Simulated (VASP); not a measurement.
# TiN (Fm-3m) in VASP: a series of runs

TiN is run at these levels: PBEsol; tasks: single point.

Program: VASP 6.6.1. These are calculated values, not measurements. Logs are shortened: lines on timing, memory, paths and dates and some standing lists are left out, and cuts for length are marked.

## Step 1: The cell of the first run

The structure is cubic, space group Fm-3m (No. 225). Conventional cell: a = 4.366 Å, b = 4.366 Å, c = 4.366 Å, α = 90.00°, β = 90.00°, γ = 90.00°. Ti (site symmetry m-3m) has 6 N at 2.18 Å within 2.9 Å. Within 2.9 Å of N (site symmetry m-3m) lie 6 Ti at 2.18 Å.

## Step 2: Single point, PBEsol, collinear spin (10.40 Å³/atom)

The input, INCAR:

```
PREC = Accurate
ENCUT = 520
EDIFF = 1E-6
ISMEAR = 0
SIGMA = 0.15
LREAL = False
LASPH = True
NELM = 150
ALGO = Normal
ISIF = 2
LWAVE = False
LCHARG = False
ISPIN = 2
MAGMOM = 1 0
LORBIT = 11
NUPDOWN = 1.0
LMAXMIX = 4
GGA = PS
NBANDS = 20
```

The input, KPOINTS:

```
regular mesh
0
Gamma
  20 20 20
```

The input, POSCAR:

```
TiN
1.0
    0.0000000000      2.1828557250      2.1828557250
    2.1828557250      0.0000000000      2.1828557250
    2.1828557250      2.1828557250      0.0000000000
Ti N
1 1
Direct
    0.0000000000      0.0000000000      0.0000000000
    0.5000000000      0.5000000000      0.5000000000
```

Potentials or basis: VASP PAW PBE potentials, release 64 (Ti_sv, N).

Started as:

```bash
cat potpaw_PBE.64/Ti_sv/POTCAR potpaw_PBE.64/N/POTCAR > POTCAR
mpirun -np 1 vasp_std > vasp.out
```

OUTCAR:

```text
PREC = Accurate
   ENCUT = 520
   EDIFF = 1E-6
   ISMEAR = 0
   LREAL = False
   LASPH = True
   NELM = 150
   ISIF = 2
   ISPIN = 2
   LORBIT = 11
   NUPDOWN = 1.0
   GGA = PS

 ion  position               nearest neighbor table
   1  0.000  0.000  0.000-   2 2.18   2 2.18   2 2.18   2 2.18   2 2.18   2 2.18
   2  0.500  0.500  0.500-   1 2.18   1 2.18   1 2.18   1 2.18   1 2.18   1 2.18

  LATTYP: Found a face centered cubic cell.
 ALAT       =     4.3657114500

  Lattice vectors:

 A1 = (   0.0000000000,   2.1828557250,   2.1828557250)
 A2 = (   2.1828557250,   0.0000000000,   2.1828557250)
 A3 = (   2.1828557250,   2.1828557250,   0.0000000000)

Analysis of symmetry for initial positions (statically):
=====================================================================
 Subroutine PRICEL returns:
 Original cell was already a primitive cell.

 Routine SETGRP: Setting up the symmetry group for a
 face centered cubic supercell.

 Subroutine GETGRP returns: Found 48 space group operations
 (whereof 48 operations were pure point group operations)
 out of a pool of 48 trial point group operations.

The static configuration has the point symmetry O_h .

Analysis of symmetry for dynamics (positions and initial velocities):
=====================================================================
 Subroutine PRICEL returns:
 Original cell was already a primitive cell.

 Routine SETGRP: Setting up the symmetry group for a
 face centered cubic supercell.

 Subroutine GETGRP returns: Found 48 space group operations
 (whereof 48 operations were pure point group operations)
 out of a pool of 48 trial point group operations.

The dynamic configuration has the point symmetry O_h .

Analysis of structural, dynamic, and magnetic symmetry:
=====================================================================
 Subroutine PRICEL returns:
 Original cell was already a primitive cell.

 Routine SETGRP: Setting up the symmetry group for a
 face centered cubic supercell.

 Subroutine GETGRP returns: Found 48 space group operations
 (whereof 48 operations were pure point group operations)
 out of a pool of 48 trial point group operations.

The overall configuration has the point symmetry O_h .

 Subroutine INISYM returns: Found 48 space group operations
 (whereof 48 operations are pure point group operations),
 and found     1 'primitive' translations

----------------------------------------------------------------------------------------

                                     Primitive cell

  volume of cell :      20.8020

  direct lattice vectors                    reciprocal lattice vectors
     0.000000000  2.182855725  2.182855725    -0.229057740  0.229057740  0.229057740
     2.182855725  0.000000000  2.182855725     0.229057740 -0.229057740  0.229057740
     2.182855725  2.182855725  0.000000000     0.229057740  0.229057740 -0.229057740

  length of vectors
     3.087024171  3.087024171  3.087024171     0.396739644  0.396739644  0.396739644

  position of ions in fractional coordinates (direct lattice)
     0.000000000  0.000000000  0.000000000
     0.500000000  0.500000000  0.500000000

  ion indices of the primitive-cell ions
   primitive index   ion index
                 1           1
                 2           2

----------------------------------------------------------------------------------------

 KPOINTS: regular mesh

Automatic generation of k-mesh.
 Grid dimensions read from file:
 generate k-points for:   20   20   20

 Generating k-lattice:

  Cartesian coordinates                     Fractional coordinates (reciprocal lattice)
    -0.011452887  0.011452887  0.011452887     0.050000000  0.000000000  0.000000000
     0.011452887 -0.011452887  0.011452887     0.000000000  0.050000000  0.000000000
     0.011452887  0.011452887 -0.011452887     0.000000000  0.000000000  0.050000000

  Length of vectors
     0.019836982  0.019836982  0.019836982

  Shift w.r.t. Gamma in fractional coordinates (k-lattice)
     0.000000000  0.000000000  0.000000000

 Subroutine IBZKPT returns following result:
 ===========================================

 Found    256 irreducible k-points:

 Following reciprocal coordinates:
            Coordinates               Weight
  0.000000  0.000000  0.000000      1.000000
  0.050000  0.000000  0.000000      8.000000
  0.100000  0.000000  0.000000      8.000000
  0.150000  0.000000  0.000000      8.000000
  0.200000  0.000000  0.000000      8.000000
  0.250000  0.000000  0.000000      8.000000
[... 16 lines left out ...]
 -0.400000  0.050000  0.000000     24.000000
 -0.350000  0.050000  0.000000     24.000000
 [... further k-points ...]
   k-points           NKPTS =    256   k-points in BZ     NKDIM =    256   number of bands    NBANDS=     20
   number of dos      NEDOS =    301   number of ions     NIONS =      2
   total plane-waves  NPLWV =  13824
   dimension x,y,z NGX =    24 NGY =   24 NGZ =   24
   dimension x,y,z NGXF=    48 NGYF=   48 NGZF=   48
   ions per type =               1   1
   NGX,Y,Z   is equivalent  to a cutoff of  12.92, 12.92, 12.92 a.u.
   NGXF,Y,Z  is equivalent  to a cutoff of  25.85, 25.85, 25.85 a.u.
 SYSTEM =  unknown system
   PREC   = accura    normal or accurate (medium, high low for compatibility)
   ISTART =      0    job   : 0-new  1-cont  2-samecut
   ICHARG =      2    charge: 1-file 2-atom 10-const
   ISPIN  =      2    spin polarized calculation?
   LNONCOLLINEAR =      F non collinear calculations
   LSORBIT =      F    spin-orbit coupling
   LASPH  =      T    aspherical Exc in radial PAW
   ENCUT  =  520.0 eV  38.22 Ry    6.18 a.u.   5.74  5.74  5.74*2*pi/ulx,y,z
   NELM   =    150;   NELMIN=  2; NELMDL= -5     # of ELM steps
   EDIFF  = 0.1E-05   stopping-criterion for ELM
   LREAL  =      F    real-space projection
   EDIFFG = 0.1E-04   stopping-criterion for IOM
   NSW    =      0    number of steps for IOM
   IBRION =     -1    ionic relax: 0-MD 1-quasi-New 2-CG
   NFREE  =      0    steps in history (QN), initial steepest desc. (CG)
   ISIF   =      2    stress and relaxation
   ISYM   =      2    0-nonsym 1-usesym 2-fastsym
   POTIM  = 0.5000    time-step for ionic-motion
   TEBEG  =    0.0;   TEEND  =   0.0 temperature during run
   PSTRESS=    0.0 pullay stress
   NELECT =      17.0000    total number of electrons
   NUPDOWN=       1.0000    fix difference up-down
   EMIN   =  10.00;   EMAX   =-10.00  energy-range for DOS
   EFERMI =   0.00;   METHOD = LEGACY
   ISMEAR =     0;   SIGMA  =   0.15  broadening in eV -4-tet -1-fermi 0-gaus
   EFERMI_NEDOS =   21; number of points for ismear=-14 and -15
   IALGO  =     38    algorithm
   IMIX   =      4    mixing-type and parameters
     AMIX     =   0.40;   BMIX     =  1.00
     AMIX_MAG =   1.60;   BMIX_MAG =  1.00
  volume/ion in A,a.u.               =      10.40        70.19
  Fermi-wavevector in a.u.,A,eV,Ry     =   1.530580  2.892377 31.874041  2.342676
  Thomas-Fermi vector in A             =   2.638043
   LORBIT       =     11    0 simple, 1 ext, 2 COOP (PROOUT), +10 PAW based schemes
   GGA     = PS    functional components
   LHFCALC =     F    Hartree Fock is set to
   AEXX    =    0.0000 exact exchange contribution
   IVDW    =     0    specifies the selected vdW correction
   LEPSILON=     F    determine dielectric tensor
   LRPA    =     F    only Hartree local field effects (RPA)
 spin polarized calculation
 Gauss-broadening in eV      SIGMA  =   0.15
  energy-cutoff  :      520.00
  volume of cell :       20.80
 maximum number of plane-waves:       571
   NGX = 11   NGY = 11   NGZ = 11

 number of electron      16.9999995 magnetization       0.9999999

 Free energy of the ion-electron system (eV)
  ---------------------------------------------------
  ext. energy  EPLUGINS =         0.00000000
  ---------------------------------------------------
  free energy    TOTEN  =       -20.16745813 eV

  energy without entropy =      -20.15786925  energy(sigma->0) =      -20.16266369

 E-fermi :   8.1647     XC(G=0): -12.7147

 val. band max:       10.7145179142   @ k =   0.3000   0.0500   0.0000
 cond. band min:       8.1781140207   @ k =   0.0500   0.0000   0.0000
 fundamental gap:     -2.5364038935
 Fermi energy:        10.7203323134

 spin component 1

 k-point     1 :       0.0000    0.0000    0.0000
  band No.  band energies     occupation
      1     -47.7156      1.00000
      2     -23.8616      1.00000
      3     -23.8616      1.00000
      4     -23.8616      1.00000
      5      -6.4152      1.00000
      6       8.2368      1.00000
[... 12 lines left out ...]
     19      35.3381      0.00000
     20      35.3381      0.00000

 k-point     2 :       0.0500    0.0000    0.0000
  band No.  band energies     occupation
      1     -47.7139      1.00000
      2     -23.8738      1.00000
      3     -23.8627      1.00000
      4     -23.8627      1.00000
      5      -6.3719      1.00000
      6       7.9191      1.00000
[... 498 lines left out ...]
 k-point    24 :      -0.3500    0.0500    0.0000
  band No.  band energies     occupation
      1     -47.6581      1.00000
      2     -24.2603      1.00000
      3     -23.9120      1.00000
      4     -23.8956      1.00000
      5      -4.6851      1.00000
      6       3.2386      1.00000
[... 12 lines left out ...]
     19      32.1645      0.00000
     20      33.8825      0.00000

 [... further k-points ...]

 spin component 2

 k-point     1 :       0.0000    0.0000    0.0000
  band No.  band energies     occupation
      1     -46.9792      1.00000
      2     -23.1208      1.00000
      3     -23.1208      1.00000
      4     -23.1208      1.00000
      5      -6.2062      1.00000
      6       8.3579      0.03426
[... 12 lines left out ...]
     19      35.8414      0.00000
     20      35.8471      0.00000

 k-point     2 :       0.0500    0.0000    0.0000
  band No.  band energies     occupation
      1     -46.9775      1.00000
      2     -23.1332      1.00000
      3     -23.1219      1.00000
      4     -23.1219      1.00000
      5      -6.1636      1.00000
      6       8.1079      0.70357
[... 498 lines left out ...]
 k-point    24 :      -0.3500    0.0500    0.0000
  band No.  band energies     occupation
      1     -46.9213      1.00000
      2     -23.5276      1.00000
      3     -23.1708      1.00000
      4     -23.1540      1.00000
      5      -4.5174      1.00000
      6       3.6114      1.00000
[... 12 lines left out ...]
     19      32.6380      0.00000
     20      34.3580      0.00000

 [... further k-points ...]
[... 5 lines left out ...]
  --------------------------------------------------------------------------------------
  -------------------------------------------------------------------------------------
  Total       -2.4793498     -2.4793498     -2.4793498     -0.0000000      0.0000000     -0.0000000
  in kB     -190.9603873   -190.9603873   -190.9603873     -0.0000000      0.0000000     -0.0000000
  external PRESSURE =    -190.9603873 kB  Pullay stress =       0.0000000 kB

 VOLUME and BASIS-vectors are now :
 -----------------------------------------------------------------------------
  energy-cutoff  :      520.00
  volume of cell :       20.80
      direct lattice vectors                 reciprocal lattice vectors
     0.000000000  2.182855725  2.182855725    -0.229057740  0.229057740  0.229057740
     2.182855725  0.000000000  2.182855725     0.229057740 -0.229057740  0.229057740
     2.182855725  2.182855725  0.000000000     0.229057740  0.229057740 -0.229057740

 POSITION                                       TOTAL-FORCE (eV/Angst)
 -----------------------------------------------------------------------------------
      0.00000      0.00000      0.00000         0.000000      0.000000      0.000000
      2.18286      2.18286      2.18286         0.000000     -0.000000     -0.000000
 -----------------------------------------------------------------------------------
    total drift:                                0.000000     -0.000000     -0.000000

  FREE ENERGIE OF THE ION-ELECTRON SYSTEM (eV)
  ---------------------------------------------------
  free  energy   TOTEN  =       -20.1674581271 eV

  energy  without entropy=      -20.1578692522  energy(sigma->0) =      -20.16266369

 total charge

# of ion       s       p       d       tot
------------------------------------------
    1        2.168   6.187   1.907  10.262
    2        1.235   2.444   0.000   3.679
--------------------------------------------------
tot          3.403   8.631   1.907  13.941

 magnetization (x)

# of ion       s       p       d       tot
------------------------------------------
    1        0.006   0.006   0.750   0.762
    2       -0.001   0.038   0.000   0.038
--------------------------------------------------
tot          0.005   0.044   0.750   0.800
```

Wall time 2.4 min (1 thread of AMD EPYC 9R45 (Zen 5), shared host); peak memory 0.24 GiB.

What came out:

| Quantity | Value |
| --- | --- |
| Free energy | -20.1675 eV |
| Pressure | -19.1 GPa |
| Net moment | 1.00 μB per cell |
| Site moments | Ti +0.76; N +0.04 μB |
| Valence electrons inside the program's atomic spheres | Ti 10.26; N 3.68 |

Caveat: the cell stands under tension; the PAW data sets were made with another functional, which shifts forces and pressure a little; the total moment is fixed, so each spin has its own Fermi level and the state may be an excited one.

## Step 3: Single point, PBEsol, collinear spin (10.40 Å³/atom)

The input, INCAR:

```
ALGO = Normal
EDIFF = 1E-6
ENCUT = 520
GGA = PS
ISIF = 2
ISMEAR = 0
ISPIN = 2
LASPH = True
LCHARG = False
LMAXMIX = 4
LORBIT = 11
LREAL = False
LWAVE = False
MAGMOM = 0.5 0
NBANDS = 20
NELM = 150
NUPDOWN = 0.5
PREC = Accurate
SIGMA = 0.15
```

The input, KPOINTS:

```
k-points
0
Gamma
  20 20 20
```

POSCAR is that of step 2.

Potentials or basis: VASP PAW PBE potentials, release 64 (Ti_sv, N).

Started as:

```bash
cat potpaw_PBE.64/Ti_sv/POTCAR potpaw_PBE.64/N/POTCAR > POTCAR
mpirun -np 1 vasp_std > vasp.out
```

Run time: 2.5 min. Hardware: 1 thread of AMD EPYC 9R45 (Zen 5), shared host; peak memory 0.24 GiB.

It converged, with:

| Quantity | Value |
| --- | --- |
| Free energy | -20.5040 eV |
| Pressure | -24.6 GPa |
| Net moment | 0.50 μB per cell |
| Site moments | Ti +0.39; N +0.01 μB |
| Valence electrons inside the program's atomic spheres | Ti 10.25; N 3.67 |

Caveat: the cell stands under tension; the PAW data sets were made with another functional, which shifts forces and pressure a little; the total moment is fixed, so each spin has its own Fermi level and the state may be an excited one.
